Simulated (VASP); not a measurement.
Set up this calculation in VASP 6.6.1, as the native input.

```
Task                   : single point
Functional             : PBE
Potentials or basis    : VASP PAW PBE potentials, release 64 (B, N)
Cutoff                 : 600 eV
k mesh                 : 6 × 6 × 6
Occupations            : gaussian, width 0.1 eV
Spin                   : no spin polarisation
Dipole correction      : no
Further INCAR settings : ALGO = Normal; EDIFF = 1e-06; NBANDS = 12
```

The structure of B2N lies in POSCAR:

```
B2N
1.0
    2.9426590535      0.0000000000      0.0000000000
   -1.4713295268      2.5484174950      0.0000000000
    0.0000000000      0.0000000000      2.9869639787
B N
2 1
Direct
    0.3333333333      0.6666666667      0.5000000000
    0.6666666667      0.3333333333      0.5000000000
    0.0000000000      0.0000000000      0.0000000000
```

The input as run:

INCAR

```
ALGO = Normal ; EDIFF = 1E-6
ENCUT = 600 ; GGA = PE
GGA_COMPAT = False ; ISIF = 2
ISMEAR = 0 ; LASPH = True
LCHARG = True ; LELF = True
LREAL = False ; LVHAR = True
LWAVE = False ; NBANDS = 12
NELM = 120 ; PREC = Accurate
SIGMA = 0.1
```

KPOINTS

```
k-points
0
Gamma
  6 6 6
```

Potentials or basis: VASP PAW PBE potentials, release 64 (B, N).

Command:

```sh
$ cat potpaw_PBE.64/B/POTCAR potpaw_PBE.64/N/POTCAR > POTCAR
$ mpirun -np 1 vasp_std > vasp.out
```

Results of the run:

| Quantity | Value |
| --- | --- |
| Pressure | 0.0 GPa |
| Band gap on the k mesh | zero (an odd number of electrons rules out a gap without spin polarisation) |

Caveat: the k points lie up to 0.41 Å⁻¹ apart, too coarse for converged energies and pressures of a metal; an odd number of electrons without spin polarisation forces a metal; a magnetic or distorted state may lie lower.

It took 7.1 s on 1 thread of Intel(R) Xeon(R) Processor (Emerald Rapids), with other jobs on the host, peak memory 0.13 GiB.
